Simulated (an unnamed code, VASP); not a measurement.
## Gd: VASP beside the unnamed code

Contents of INCAR:

```
SYSTEM = Gd
PREC = Accurate
ENCUT = 520
EDIFF = 1E-6
ISMEAR = -1
SIGMA = 0.05
LREAL = .FALSE.
LASPH = .TRUE.
NELM = 150
ALGO = Normal
ISIF = 2
LWAVE = .FALSE.
LCHARG = .FALSE.
ISPIN = 2
MAGMOM = 7.394 7.394
LORBIT = 11
LMAXMIX = 6
GGA = RE
NBANDS = 29
```

File KPOINTS:

```
Automatic mesh
0
G
  13 13 7
  0 0 0
```

File POSCAR:

```
Gd
1.0
    3.6919362771      0.0000000000      0.0000000000
   -1.8459681386      3.1973106052      0.0000000000
    0.0000000000      0.0000000000      5.9098185392
Gd
2
Direct
    0.3333333333      0.6666666667      0.2500000000
    0.6666666667      0.3333333333      0.7500000000
```

Input for the unnamed code:

```yaml
crystal:
  lattice:
    - [3.6919362771, 0.0, 0.0]
    - [-1.8459681386, 3.1973106052, 0.0]
    - [0.0, 0.0, 5.9098185392]
  atoms:
    - { symbol: Gd, position: [0.3333333333, 0.6666666667, 0.25], spin: 7.394 }
    - { symbol: Gd, position: [0.6666666667, 0.3333333333, 0.75], spin: 7.394 }
hamiltonian:
  xc: revpbe
  pseudopotentials:
    kind: paw
    paw:
      Gd: "pseudopotentials/Gd.paw"
basis:
  ecutwfc: 420
  fft_grid_basis: typed
kpoints:
  mp_grid: { grid: [13, 13, 7], shift: [0, 0, 0] }
magnetization:
  spin_polarized: true
scf:
  occupations: { method: fermi_dirac, width: 0.05 }
output:
  stress: true
```

Alike in both runs: task single point; functional revPBE; k mesh 13 × 13 × 7; occupations fermi-dirac, width 0.05 eV; collinear spin.

|  | VASP | unnamed code |
| --- | --- | --- |
| version | VASP 6.6.1 | unnamed code |
| potentials or method | VASP PAW PBE potentials, release 64 (Gd) | plane waves (420 eV) with PAW, scalar-relativistic |
| plane-wave cutoff (eV) | 520 | 420 |
| valence electrons in the cell | 36 | 36 |

|  | VASP | unnamed code | unnamed code less VASP |
| --- | --- | --- | --- |
| pressure (GPa) | -1.0 | 0.0 | +1.05 |
| traceless stress, the component that is largest in VASP (GPa) | 0.45 | 0.05 | -0.397 |
| net moment per atom (μB) | 7.71 | 7.70 | -0.005 |
| size of the moment on the site where the two differ most (μB) | 7.00 | 7.39 | +0.391 |

VASP's potentials were made for PBE, not for revPBE. Site moments also hang on the region over which each program counts them. The functional is the same, so the differences come from potentials, cutoffs and numerics.

Spin-orbit coupling is off throughout.
